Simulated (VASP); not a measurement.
# Ag (Pnnm) in VASP: single point with PBEsol

Aim: the single point of Ag with PBEsol.

Everything below comes from runs of VASP 6.6.1. Logs are shortened: lines on timing, memory, paths and dates and some standing lists are left out, and cuts for length are marked.

## (1) The cell of the first run

Symmetry: Pnnm, No. 58, orthorhombic system. The conventional cell has a = 4.691 Å, b = 4.966 Å, c = 2.867 Å, α = 90.00°, β = 90.00°, γ = 90.00°. Ag (site symmetry m) has 12 Ag at 2.69 to 3.06 Å within 3.5 Å.

## (2) Single point, PBEsol (atoms displaced along a vibrational mode)

Contents of INCAR:

```
PREC     = Accurate       # precision mode
ENCUT    = 500            # plane-wave cutoff, eV
EDIFF    = 1E-6           # SCF threshold, eV
ISMEAR   = 0              # smearing method
SIGMA    = 0.15           # smearing width, eV
LREAL    = F              # projectors in reciprocal space
LASPH    = T              # aspherical terms in the spheres
NELM     = 120            # most SCF steps
ALGO     = Normal         # electronic algorithm
ISIF     = 2              # what is computed and relaxed
LWAVE    = F              # write WAVECAR
LCHARG   = F              # write CHGCAR
GGA      = PS             # functional
NBANDS   = 30             # bands
GGA_COMPAT= F
```

Contents of KPOINTS:

```
Automatic mesh
0
Gamma
  20 14 12
```

Contents of POSCAR:

```
Ag
1.0
   -2.8670626684      0.0000000000      0.0000000000
    0.0000000000      0.0000000000     -4.6907149289
    0.0000000000     -4.9658982101      0.0000000000
Ag
4
Direct
    0.5000000000      0.7739835508      0.1666666667
    0.0000000000      0.7260164492      0.6666666667
    0.0000000000      0.2739835508      0.3333333333
    0.5000000000      0.2260164492      0.8333333333
```

Potentials or basis: VASP PAW PBE potentials, release 64 (Ag).

Run with:

```sh
> cat potpaw_PBE.64/Ag/POTCAR > POTCAR
> mpirun -np 1 vasp_std > vasp.out
```

OUTCAR:

```text
PREC = Accurate
   ENCUT = 500
   EDIFF = 1E-6
   ISMEAR = 0
   LREAL = F
   LASPH = T
   NELM = 120
   ISIF = 2
   GGA = PS

 ion  position               nearest neighbor table
   1  0.500  0.774  0.167-   4 2.69   3 2.87   3 2.87   3 2.87   3 2.87   2 2.88   2 2.88   2 2.88
                             2 2.88   4 3.06
   2  0.000  0.726  0.667-   3 2.69   4 2.87   4 2.87   4 2.87   4 2.87   1 2.88   1 2.88   1 2.88
                             1 2.88   3 3.06
   3  0.000  0.274  0.333-   2 2.69   1 2.87   1 2.87   1 2.87   1 2.87   4 2.88   4 2.88   4 2.88
                             4 2.88   2 3.06
   4  0.500  0.226  0.833-   1 2.69   2 2.87   2 2.87   2 2.87   2 2.87   3 2.88   3 2.88   3 2.88
                             3 2.88   1 3.06

  LATTYP: Found a simple orthorhombic cell.
 ALAT       =     2.8670626684
 B/A-ratio  =     1.6360698985
 C/A-ratio  =     1.7320508076

  Lattice vectors:

 A1 = (  -2.8670626684,   0.0000000000,   0.0000000000)
 A2 = (   0.0000000000,   0.0000000000,  -4.6907149289)
 A3 = (   0.0000000000,  -4.9658982101,   0.0000000000)

Analysis of symmetry for initial positions (statically):
=====================================================================
 Subroutine PRICEL returns:
 Original cell was already a primitive cell.

 Routine SETGRP: Setting up the symmetry group for a
 simple orthorhombic supercell.

 Subroutine GETGRP returns: Found  8 space group operations
 (whereof  4 operations were pure point group operations)
 out of a pool of  8 trial point group operations.

The static configuration has the point symmetry C_2h.
 The point group associated with its full space group is D_2h.

Analysis of symmetry for dynamics (positions and initial velocities):
=====================================================================
 Subroutine PRICEL returns:
 Original cell was already a primitive cell.

 Routine SETGRP: Setting up the symmetry group for a
 simple orthorhombic supercell.

 Subroutine GETGRP returns: Found  8 space group operations
 (whereof  4 operations were pure point group operations)
 out of a pool of  8 trial point group operations.

The dynamic configuration has the point symmetry C_2h.
 The point group associated with its full space group is D_2h.

 Subroutine INISYM returns: Found  8 space group operations
 (whereof  4 operations are pure point group operations),
 and found     1 'primitive' translations

----------------------------------------------------------------------------------------
[... 91 lines left out ...]
   ISPIN  =      1    spin polarized calculation?
   LNONCOLLINEAR =      F non collinear calculations
   LSORBIT =      F    spin-orbit coupling
   LASPH  =      T    aspherical Exc in radial PAW
   ENCUT  =  500.0 eV  36.75 Ry    6.06 a.u.   5.23  8.55  9.05*2*pi/ulx,y,z
   NELM   =    120;   NELMIN=  2; NELMDL= -5     # of ELM steps
   EDIFF  = 0.1E-05   stopping-criterion for ELM
   LREAL  =      F    real-space projection
[... 7 lines left out ...]
   TEBEG  =    0.0;   TEEND  =   0.0 temperature during run
   PSTRESS=    0.0 pullay stress
   NELECT =      44.0000    total number of electrons
   NUPDOWN=      -1.0000    fix difference up-down
   EMIN   =  10.00;   EMAX   =-10.00  energy-range for DOS
   EFERMI =   0.00;   METHOD = LEGACY
   ISMEAR =     0;   SIGMA  =   0.15  broadening in eV -4-tet -1-fermi 0-gaus
   EFERMI_NEDOS =   21; number of points for ismear=-14 and -15
   IALGO  =     38    algorithm
   IMIX   =      4    mixing-type and parameters
     AMIX     =   0.40;   BMIX     =  1.00
     AMIX_MAG =   1.60;   BMIX_MAG =  1.00
  volume/ion in A,a.u.               =      16.70       112.67
  Fermi-wavevector in a.u.,A,eV,Ry     =   1.424517  2.691947 27.609614  2.029249
  Thomas-Fermi vector in A             =   2.545000
   LORBIT       =      0    0 simple, 1 ext, 2 COOP (PROOUT), +10 PAW based schemes
   GGA     = PS    functional components
   LHFCALC =     F    Hartree Fock is set to
   AEXX    =    0.0000 exact exchange contribution
   IVDW    =     0    specifies the selected vdW correction
   LEPSILON=     F    determine dielectric tensor
   LRPA    =     F    only Hartree local field effects (RPA)
 non-spin polarized calculation
 Gauss-broadening in eV      SIGMA  =   0.15
  energy-cutoff  :      500.00
  volume of cell :       66.78
 maximum number of plane-waves:      1720
 NGX is ok and might be reduce to    24

 number of electron      44.0000004 magnetization

 Free energy of the ion-electron system (eV)
  ---------------------------------------------------
  ext. energy  EPLUGINS =         0.00000000
  ---------------------------------------------------
  free energy    TOTEN  =       -13.13311748 eV

  energy without entropy =      -13.12009104  energy(sigma->0) =      -13.12660426

 E-fermi :   8.5297     XC(G=0): -12.5320

 val. band max:        8.5292851497   @ k =   0.2000   0.4286   0.2500
 cond. band min:       8.5313099120   @ k =   0.2000   0.2857   0.4167
 fundamental gap:      0.0020247623
 Fermi energy:         8.5296974248

 k-point     1 :       0.0000    0.0000    0.0000
  band No.  band energies     occupation
      1       0.5316      2.00000
      2       2.0125      2.00000
      3       2.0633      2.00000
      4       2.4083      2.00000
      5       2.4289      2.00000
      6       3.6016      2.00000
[... 781 lines left out ...]
     29      19.4207      0.00000
     30      19.7960      0.00000

 [... further k-points ...]

------------------------ aborting loop because EDIFF is reached ----------------------------------------

  FORCE on cell =-STRESS in cart. coord.  units (eV):
  Direction    XX          YY          ZZ          XY          YZ          ZX
  --------------------------------------------------------------------------------------
  -------------------------------------------------------------------------------------
  Total       -0.1708950      0.2066518      0.8167323      0.0000000     -0.0000000      0.0000000
  in kB       -4.0998314      4.9576483     19.5936912      0.0000000     -0.0000000      0.0000000
  external PRESSURE =       6.8171694 kB  Pullay stress =       0.0000000 kB

 VOLUME and BASIS-vectors are now :
 -----------------------------------------------------------------------------
  energy-cutoff  :      500.00
  volume of cell :       66.78
      direct lattice vectors                 reciprocal lattice vectors
    -2.867062668  0.000000000  0.000000000    -0.348789028  0.000000000  0.000000000
     0.000000000  0.000000000 -4.690714929     0.000000000  0.000000000 -0.213187119
     0.000000000 -4.965898210  0.000000000     0.000000000 -0.201373439  0.000000000

 POSITION                                       TOTAL-FORCE (eV/Angst)
 -----------------------------------------------------------------------------------
     -1.43353     -0.82765     -3.63054        -0.000000     -0.172932      0.414199
      0.00000     -3.31060     -3.40554        -0.000000     -0.172932     -0.414199
      0.00000     -1.65530     -1.28518        -0.000000      0.172932      0.414199
     -1.43353     -4.13825     -1.06018         0.000000      0.172932     -0.414199
 -----------------------------------------------------------------------------------
    total drift:                               -0.000000     -0.000000     -0.000000

  FREE ENERGIE OF THE ION-ELECTRON SYSTEM (eV)
  ---------------------------------------------------
  free  energy   TOTEN  =       -13.1331174830 eV

  energy  without entropy=      -13.1200910426  energy(sigma->0) =      -13.12660426
```

It took 14 min on 1 thread of Oxide Virtual Turin-like, shared host; peak memory 0.8 GiB.

Results:

- Free energy: -13.1331 eV
- Pressure: 0.7 GPa
- Largest force: 0.449 eV/Å
- Band gap on the k mesh: zero (bands 22 and 23 overlap by 4.95 eV)

Forces in eV/Å, atoms in the order of the input:
```
Ag   0.000 -0.173  0.414
Ag   0.000 -0.173 -0.414
Ag   0.000  0.173  0.414
Ag   0.000  0.173 -0.414
```

Caveat: the cell differs from its parent crystal (atoms displaced along a vibrational mode); the PAW data sets were made with another functional, which shifts forces and pressure a little.
